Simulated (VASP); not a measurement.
# BiN (Pm-3m) in VASP: notebook

Runs on BiN. Level: PBEsol. Tasks: single point.

Program: VASP 6.6.1. These are calculated values, not measurements. Logs are shortened: lines on timing, memory, paths and dates and some standing lists are left out, and cuts for length are marked.

### 1 The cell of the first run

Symmetry: Pm-3m, No. 221, cubic system. The conventional cell has a = 3.067 Å, b = 3.067 Å, c = 3.067 Å, α = 90.00°, β = 90.00°, γ = 90.00°. Bi (site symmetry m-3m) has 8 N at 2.66 Å and 6 Bi at 3.07 Å within 3.5 Å. N (site symmetry m-3m) has 8 Bi at 2.66 Å and 6 N at 3.07 Å within 3.5 Å.

### 2 Single point, PBEsol

File INCAR:

```
SYSTEM = BiN
PREC = Accurate
ENCUT = 600
EDIFF = 1E-6
ISMEAR = 0
SIGMA = 0.05
LREAL = .FALSE.
LASPH = .TRUE.
NELM = 120
ALGO = Normal
ISIF = 2
LWAVE = .FALSE.
LCHARG = .FALSE.
GGA = PS
NBANDS = 17
GGA_COMPAT = .FALSE.
```

File KPOINTS:

```
Automatic mesh
0
G
  6 6 6
  0 0 0
```

File POSCAR:

```
BiN
1.0
    3.0674619802      0.0000000000      0.0000000000
    0.0000000000      3.0674619802      0.0000000000
    0.0000000000      0.0000000000      3.0674619802
Bi N
1 1
Direct
    0.0000000000      0.0000000000      0.0000000000
    0.5000000000      0.5000000000      0.5000000000
```

Potentials or basis: VASP PAW PBE potentials, release 64 (Bi_d, N).

Run with:

```console
$ cat potpaw_PBE.64/Bi_d/POTCAR potpaw_PBE.64/N/POTCAR > POTCAR
$ mpirun -np 1 vasp_std > vasp.out
```

OUTCAR:

```text
SYSTEM = BiN
   PREC = Accurate
   ENCUT = 600
   EDIFF = 1E-6
   ISMEAR = 0
   LREAL = .FALSE.
   LASPH = .TRUE.
   NELM = 120
   ISIF = 2
   GGA = PS

 ion  position               nearest neighbor table
   1  0.000  0.000  0.000-   2 2.66   2 2.66   2 2.66   2 2.66   2 2.66   2 2.66   2 2.66   2 2.66

   2  0.500  0.500  0.500-   1 2.66   1 2.66   1 2.66   1 2.66   1 2.66   1 2.66   1 2.66   1 2.66

  LATTYP: Found a simple cubic cell.
 ALAT       =     3.0674619802

  Lattice vectors:

 A1 = (   3.0674619802,   0.0000000000,   0.0000000000)
 A2 = (   0.0000000000,   3.0674619802,   0.0000000000)
 A3 = (   0.0000000000,   0.0000000000,   3.0674619802)

Analysis of symmetry for initial positions (statically):
=====================================================================
 Subroutine PRICEL returns:
 Original cell was already a primitive cell.

 Routine SETGRP: Setting up the symmetry group for a
 simple cubic supercell.

 Subroutine GETGRP returns: Found 48 space group operations
 (whereof 48 operations were pure point group operations)
 out of a pool of 48 trial point group operations.

The static configuration has the point symmetry O_h .

Analysis of symmetry for dynamics (positions and initial velocities):
=====================================================================
 Subroutine PRICEL returns:
 Original cell was already a primitive cell.

 Routine SETGRP: Setting up the symmetry group for a
 simple cubic supercell.

 Subroutine GETGRP returns: Found 48 space group operations
 (whereof 48 operations were pure point group operations)
 out of a pool of 48 trial point group operations.

The dynamic configuration has the point symmetry O_h .

 Subroutine INISYM returns: Found 48 space group operations
 (whereof 48 operations are pure point group operations),
 and found     1 'primitive' translations

----------------------------------------------------------------------------------------

                                     Primitive cell

  volume of cell :      28.8627

  direct lattice vectors                    reciprocal lattice vectors
     3.067461980  0.000000000  0.000000000     0.326002411  0.000000000  0.000000000
     0.000000000  3.067461980  0.000000000     0.000000000  0.326002411  0.000000000
     0.000000000  0.000000000  3.067461980     0.000000000  0.000000000  0.326002411

  length of vectors
     3.067461980  3.067461980  3.067461980     0.326002411  0.326002411  0.326002411

  position of ions in fractional coordinates (direct lattice)
     0.000000000  0.000000000  0.000000000
     0.500000000  0.500000000  0.500000000

  ion indices of the primitive-cell ions
   primitive index   ion index
                 1           1
                 2           2

----------------------------------------------------------------------------------------

 KPOINTS: Automatic mesh

Automatic generation of k-mesh.
 Grid dimensions read from file:
 generate k-points for:    6    6    6

 Generating k-lattice:

  Cartesian coordinates                     Fractional coordinates (reciprocal lattice)
     0.054333735  0.000000000  0.000000000     0.166666667  0.000000000  0.000000000
     0.000000000  0.054333735  0.000000000     0.000000000  0.166666667  0.000000000
     0.000000000  0.000000000  0.054333735     0.000000000  0.000000000  0.166666667

  Length of vectors
     0.054333735  0.054333735  0.054333735

  Shift w.r.t. Gamma in fractional coordinates (k-lattice)
     0.000000000  0.000000000  0.000000000

 Subroutine IBZKPT returns following result:
 ===========================================

 Found     20 irreducible k-points:

 Following reciprocal coordinates:
            Coordinates               Weight
  0.000000  0.000000  0.000000      1.000000
  0.166667  0.000000  0.000000      6.000000
  0.333333  0.000000  0.000000      6.000000
  0.500000  0.000000  0.000000      3.000000
  0.166667  0.166667  0.000000     12.000000
  0.333333  0.166667  0.000000     24.000000
[... 12 lines left out ...]
  0.500000  0.500000  0.333333      6.000000
  0.500000  0.500000  0.500000      1.000000
   k-points           NKPTS =     20   k-points in BZ     NKDIM =     20   number of bands    NBANDS=     17
   number of dos      NEDOS =    301   number of ions     NIONS =      2
   total plane-waves  NPLWV =  21952
   dimension x,y,z NGX =    28 NGY =   28 NGZ =   28
   dimension x,y,z NGXF=    56 NGYF=   56 NGZF=   56
   ions per type =               1   1
   NGX,Y,Z   is equivalent  to a cutoff of  15.18, 15.18, 15.18 a.u.
   NGXF,Y,Z  is equivalent  to a cutoff of  30.35, 30.35, 30.35 a.u.
 SYSTEM =  BiN
   PREC   = accura    normal or accurate (medium, high low for compatibility)
   ISTART =      0    job   : 0-new  1-cont  2-samecut
   ICHARG =      2    charge: 1-file 2-atom 10-const
   ISPIN  =      1    spin polarized calculation?
   LNONCOLLINEAR =      F non collinear calculations
   LSORBIT =      F    spin-orbit coupling
   LASPH  =      T    aspherical Exc in radial PAW
   ENCUT  =  600.0 eV  44.10 Ry    6.64 a.u.   6.13  6.13  6.13*2*pi/ulx,y,z
   NELM   =    120;   NELMIN=  2; NELMDL= -5     # of ELM steps
   EDIFF  = 0.1E-05   stopping-criterion for ELM
   LREAL  =      F    real-space projection
   EDIFFG = 0.1E-04   stopping-criterion for IOM
   NSW    =      0    number of steps for IOM
   IBRION =     -1    ionic relax: 0-MD 1-quasi-New 2-CG
   NFREE  =      0    steps in history (QN), initial steepest desc. (CG)
   ISIF   =      2    stress and relaxation
   ISYM   =      2    0-nonsym 1-usesym 2-fastsym
   POTIM  = 0.5000    time-step for ionic-motion
   TEBEG  =    0.0;   TEEND  =   0.0 temperature during run
   PSTRESS=    0.0 pullay stress
   NELECT =      20.0000    total number of electrons
   NUPDOWN=      -1.0000    fix difference up-down
   EMIN   =  10.00;   EMAX   =-10.00  energy-range for DOS
   EFERMI =   0.00;   METHOD = LEGACY
   ISMEAR =     0;   SIGMA  =   0.05  broadening in eV -4-tet -1-fermi 0-gaus
   EFERMI_NEDOS =   21; number of points for ismear=-14 and -15
   IALGO  =     38    algorithm
   IMIX   =      4    mixing-type and parameters
     AMIX     =   0.40;   BMIX     =  1.00
     AMIX_MAG =   1.60;   BMIX_MAG =  1.00
  volume/ion in A,a.u.               =      14.43        97.39
  Fermi-wavevector in a.u.,A,eV,Ry     =   1.448679  2.737607 28.554169  2.098672
  Thomas-Fermi vector in A             =   2.566493
   LORBIT       =      0    0 simple, 1 ext, 2 COOP (PROOUT), +10 PAW based schemes
   GGA     = PS    functional components
   LHFCALC =     F    Hartree Fock is set to
   AEXX    =    0.0000 exact exchange contribution
   IVDW    =     0    specifies the selected vdW correction
   LEPSILON=     F    determine dielectric tensor
   LRPA    =     F    only Hartree local field effects (RPA)
 non-spin polarized calculation
 Gauss-broadening in eV      SIGMA  =   0.05
  energy-cutoff  :      600.00
  volume of cell :       28.86
 maximum number of plane-waves:       992
 NGX is ok and might be reduce to    28

 number of electron      19.9999997 magnetization

 Free energy of the ion-electron system (eV)
  ---------------------------------------------------
  ext. energy  EPLUGINS =         0.00000000
  ---------------------------------------------------
  free energy    TOTEN  =       -10.39490213 eV

  energy without entropy =      -10.39220549  energy(sigma->0) =      -10.39355381

 E-fermi :  10.6216     XC(G=0): -12.4128

 val. band max:       10.6022312939   @ k =   0.3333   0.1667   0.0000
 cond. band min:      10.7862685502   @ k =   0.5000   0.5000   0.3333
 fundamental gap:      0.1840372563
 Fermi energy:        10.6216244007

 k-point     1 :       0.0000    0.0000    0.0000
  band No.  band energies     occupation
      1     -12.9471      2.00000
      2     -12.9471      2.00000
      3     -12.3285      2.00000
      4     -12.3285      2.00000
      5     -12.3285      2.00000
      6      -6.6543      2.00000
[... 9 lines left out ...]
     16      27.7053      0.00000
     17      27.7053      0.00000

 k-point     2 :       0.1667    0.0000    0.0000
  band No.  band energies     occupation
      1     -12.9400      2.00000
      2     -12.8374      2.00000
      3     -12.3691      2.00000
      4     -12.3691      2.00000
      5     -12.3250      2.00000
      6      -6.2245      2.00000
[... 9 lines left out ...]
     16      25.6558      0.00000
     17      27.2866      0.00000

 k-point     3 :       0.3333    0.0000    0.0000
  band No.  band energies     occupation
      1     -12.9257      2.00000
      2     -12.6203      2.00000
      3     -12.4493      2.00000
      4     -12.4493      2.00000
      5     -12.3181      2.00000
      6      -4.9619      2.00000
[... 9 lines left out ...]
     16      24.3737      0.00000
     17      27.8388      0.00000

 k-point     4 :       0.5000    0.0000    0.0000
  band No.  band energies     occupation
      1     -12.9186      2.00000
      2     -12.5128      2.00000
      3     -12.4888      2.00000
      4     -12.4888      2.00000
      5     -12.3146      2.00000
      6      -3.4674      2.00000
[... 9 lines left out ...]
     16      27.1460      0.00000
     17      27.3700      0.00000

 k-point     5 :       0.1667    0.1667    0.0000
  band No.  band energies     occupation
      1     -12.8835      2.00000
      2     -12.7742      2.00000
      3     -12.4174      2.00000
      4     -12.3676      2.00000
      5     -12.3620      2.00000
      6      -5.7956      2.00000
[... 9 lines left out ...]
     16      24.8234      0.00000
     17      26.6001      0.00000

 k-point     6 :       0.3333    0.1667    0.0000
  band No.  band energies     occupation
      1     -12.8524      2.00000
      2     -12.5668      2.00000
      3     -12.5117      2.00000
      4     -12.4435      2.00000
      5     -12.3562      2.00000
      6      -4.5488      2.00000
[... 9 lines left out ...]
     16      25.8390      0.00000
     17      26.2756      0.00000

 k-point     7 :       0.5000    0.1667    0.0000
  band No.  band energies     occupation
      1     -12.8433      2.00000
      2     -12.5579      2.00000
      3     -12.4822      2.00000
      4     -12.4573      2.00000
      5     -12.3520      2.00000
      6      -3.1343      2.00000
[... 9 lines left out ...]
     16      25.8983      0.00000
     17      27.3521      0.00000

 k-point     8 :       0.3333    0.3333    0.0000
  band No.  band energies     occupation
      1     -12.7665      2.00000
      2     -12.6323      2.00000
      3     -12.4344      2.00000
      4     -12.4289      2.00000
      5     -12.3984      2.00000
      6      -3.4009      2.00000
[... 9 lines left out ...]
     16      25.5260      0.00000
     17      26.0134      0.00000
[... 123 lines left out ...]
      1     -12.6753      2.00000
      2     -12.6174      2.00000
      3     -12.5266      2.00000
      4     -12.4770      2.00000
      5     -12.2879      2.00000
      6      -2.1668      2.00000
[... 9 lines left out ...]
     16      24.7648      0.00000
     17      27.2316      0.00000

 k-point    16 :       0.5000    0.5000    0.1667
  band No.  band energies     occupation
      1     -12.7356      2.00000
      2     -12.5821      2.00000
      3     -12.5174      2.00000
      4     -12.5174      2.00000
      5     -12.1904      2.00000
      6      -1.7483      2.00000
[... 9 lines left out ...]
     16      24.5916      0.00000
     17      28.5875      0.00000

 k-point    17 :       0.3333    0.3333    0.3333
  band No.  band energies     occupation
      1     -12.6090      2.00000
      2     -12.5816      2.00000
      3     -12.5816      2.00000
      4     -12.3851      2.00000
      5     -12.3851      2.00000
      6      -2.2965      2.00000
[... 9 lines left out ...]
     16      23.7239      0.00000
     17      29.9849      0.00000

 k-point    18 :       0.5000    0.3333    0.3333
  band No.  band energies     occupation
      1     -12.6528      2.00000
      2     -12.6304      2.00000
      3     -12.5766      2.00000
      4     -12.3815      2.00000
      5     -12.2568      2.00000
      6      -1.8005      2.00000
[... 9 lines left out ...]
     16      24.5673      0.00000
     17      30.4148      0.00000

 k-point    19 :       0.5000    0.5000    0.3333
  band No.  band energies     occupation
      1     -12.6972      2.00000
      2     -12.6252      2.00000
      3     -12.6252      2.00000
      4     -12.3176      2.00000
      5     -12.1856      2.00000
      6      -1.5986      2.00000
[... 9 lines left out ...]
     16      24.6683      0.00000
     17      31.7763      0.00000

 k-point    20 :       0.5000    0.5000    0.5000
  band No.  band energies     occupation
      1     -12.6779      2.00000
      2     -12.6779      2.00000
      3     -12.6779      2.00000
      4     -12.1833      2.00000
      5     -12.1833      2.00000
      6      -1.5172      2.00000
[... 9 lines left out ...]
     16      24.8230      0.00000
     17      31.0689      0.00000

------------------------ aborting loop because EDIFF is reached ----------------------------------------

  FORCE on cell =-STRESS in cart. coord.  units (eV):
  Direction    XX          YY          ZZ          XY          YZ          ZX
  --------------------------------------------------------------------------------------
  -------------------------------------------------------------------------------------
  Total        1.8931930      1.8931930      1.8931930      0.0000000     -0.0000000      0.0000000
  in kB      105.0915774    105.0915774    105.0915774      0.0000000     -0.0000000      0.0000000
  external PRESSURE =     105.0915774 kB  Pullay stress =       0.0000000 kB

 VOLUME and BASIS-vectors are now :
 -----------------------------------------------------------------------------
  energy-cutoff  :      600.00
  volume of cell :       28.86
      direct lattice vectors                 reciprocal lattice vectors
     3.067461980  0.000000000  0.000000000     0.326002411  0.000000000  0.000000000
     0.000000000  3.067461980  0.000000000     0.000000000  0.326002411  0.000000000
     0.000000000  0.000000000  3.067461980     0.000000000  0.000000000  0.326002411

 POSITION                                       TOTAL-FORCE (eV/Angst)
 -----------------------------------------------------------------------------------
      0.00000      0.00000      0.00000         0.000000      0.000000      0.000000
      1.53373      1.53373      1.53373         0.000000      0.000000      0.000000
 -----------------------------------------------------------------------------------
    total drift:                               -0.000000      0.000000      0.000000

  FREE ENERGIE OF THE ION-ELECTRON SYSTEM (eV)
  ---------------------------------------------------
  free  energy   TOTEN  =       -10.3949021314 eV

  energy  without entropy=      -10.3922054873  energy(sigma->0) =      -10.39355381
```

Run time: 21 s. Hardware: 1 thread of Intel Xeon 8259CL, shared host; peak memory 0.16 GiB.

Results:

```
Free energy            : -10.3949 eV
Pressure               : 10.5 GPa
Band gap on the k mesh : zero (bands 10 and 11 overlap by 2.42 eV)
```

Levels at points of the mesh, in eV from the Fermi level:
```csv
k point,band 6,band 7,band 8,band 9,band 10,band 11,band 12,band 13,band 14,band 15
"(0.00, 0.00, 0.00)",-17.28,-8.00,-2.24,-2.24,-2.24,7.40,7.40,7.90,7.90,7.90
"(0.50, 0.00, 0.00)",-14.09,-12.79,-1.15,-0.55,-0.55,0.61,5.36,5.36,8.94,11.13
"(0.50, 0.50, 0.00)",-12.44,-9.65,-6.72,-6.72,-0.46,3.97,3.97,8.47,9.40,14.58
"(0.50, 0.50, 0.50)",-12.14,-6.90,-2.89,-2.89,-2.89,-2.17,-2.17,-2.17,14.20,14.20
```

Caveat: the cell stands under pressure; the PAW data sets were made with another functional, which shifts forces and pressure a little; spin-orbit coupling is left out, which moves the levels of the heavy elements.

(Continued in part 2 of 2.)

The gap in the log of VASP goes by the Fermi energy; the results here count the filled bands.